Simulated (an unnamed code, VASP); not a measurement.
One calculation of TiO2, two programs

```
CELL_PARAMETERS angstrom
-1.90018 1.90018 4.84903
1.90018 -1.90018 4.84903
1.90018 1.90018 -4.84903
ATOMIC_POSITIONS crystal
Ti 0.00000 0.00000 0.00000
Ti 0.75000 0.25000 0.50000
O 0.79371 0.79371 0.00000
O 0.20629 0.20629 0.00000
O 0.95629 0.45629 0.50000
O 0.54371 0.04371 0.50000
```

Alike in both runs: functional PBE; k mesh 8 × 8 × 8; occupations gaussian, width 0.1 eV; no spin polarisation.

The unnamed code relaxed the structure, and its values are those at the end. VASP's run is a single point on that final structure, the one shown.

|  | VASP | unnamed code |
| --- | --- | --- |
| version | VASP 6.6.1 | unnamed code |
| potentials or method | VASP PAW PBE potentials, release 64 (Ti_sv, O), cutoff 520 eV | scalar-relativistic, plane waves, PAW |
| valence electrons in the cell | 48 | 48 |

The unnamed code gave:

- gap on the k mesh at the Fermi level (eV): 2.16
- least direct gap on the mesh (eV): 2.43
- pressure (GPa): 0.0
- rms of the force components (eV/Å): 0.013

Q: Estimate VASP's values.

A: gap on the k mesh at the Fermi level (eV): 2.14; least direct gap on the mesh (eV): 2.41; pressure (GPa): 0.6; rms of the force components (eV/Å): 0.022.

How long it took:

|  | unnamed code | VASP |
| --- | --- | --- |
| wall time | 56 s | not given |
| run on | 1 thread | 1 core |
| processor | Intel Xeon Platinum 8259CL (Skylake/Cascade Lake) | Intel Xeon 6975P-C (Granite Rapids) |
| launch command | `dft run input.yaml --threads 1 --pin off --max-ram 2560MiB --backend cpu --events-out ev --progress --plain --runs-dir out` | `mpirun -np 1 vasp_std > vasp.out` |

Each run was timed once on a host shared with other jobs, which can slow it. The unnamed code's time covers its whole relaxation, of 7 steps. The unnamed code was a development build.
